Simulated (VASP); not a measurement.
Set up this calculation in VASP 6.6.1, as the native input.

- Task: relaxation of cell and atoms
- Functional: PBEsol
- Potentials or basis: VASP PAW PBE potentials, release 64 (Ge_d, Co)
- Cutoff: 600 eV
- k mesh: 10 × 10 × 10
- Occupations: gaussian, width 0.1 eV
- Spin: no spin polarisation
- Dipole correction: no
- Further INCAR settings: ALGO = Normal; EDIFF = 1e-07; IBRION = 2; EDIFFG = -0.01; NSW = 100; ISIF = 3

The structure of CoGe3 lies in POSCAR:

```
CoGe3
1.0
    3.9309067800      0.0000000000      0.0000000000
    0.0000000000      3.9309067800      0.0000000000
    0.0000000000      0.0000000000      3.9309067800
Ge Co
3 1
Direct
    0.0000000000      0.5000000000      0.5000000000
    0.5000000000      0.0000000000      0.5000000000
    0.5000000000      0.5000000000      0.0000000000
    0.0000000000      0.0000000000      0.0000000000
```

The input as run:

INCAR

```
SYSTEM = CoGe3
  PREC = Accurate
  ENCUT = 600
  EDIFF = 1E-7
  ISMEAR = 0
  SIGMA = 0.1
  LREAL = .False.
  LASPH = .True.
  NELM = 60
  ALGO = Normal
  ISIF = 3
  LWAVE = .False.
  LCHARG = .False.
  GGA = PS
  IBRION = 2
  NSW = 100
  EDIFFG = -0.01
```

KPOINTS

```
regular mesh
0
Gamma
  10 10 10
  0 0 0
```

Potentials or basis: VASP PAW PBE potentials, release 64 (Ge_d, Co).

Launch:

```sh
$ cat potpaw_PBE.64/Ge_d/POTCAR potpaw_PBE.64/Co/POTCAR > POTCAR
$ mpirun -np 1 vasp_std > vasp.out
```

Results of the run:

```
Relaxed volume                        : 15.14 Å³/atom
Relaxed cell                          : a = 3.927 Å, b = 3.927 Å, c = 3.927 Å, α = 90.00°, β = 90.00°, γ = 90.00°
Space group after relaxing (to 0.1 Å) : Pm-3m (No. 221)
Energy gained by relaxing             : 0.0 meV/atom
Ionic steps                           : 3
Pressure after relaxing               : 0.0 GPa
Band gap on the k mesh                : zero (an odd number of electrons rules out a gap without spin polarisation)
```

Caveat: the PAW data sets were made with another functional, which shifts forces and pressure a little; the run has no spin polarisation.

It took 4.4 min on 1 thread of AMD EPYC 7R13, on a shared host, peak memory 0.23 GiB.
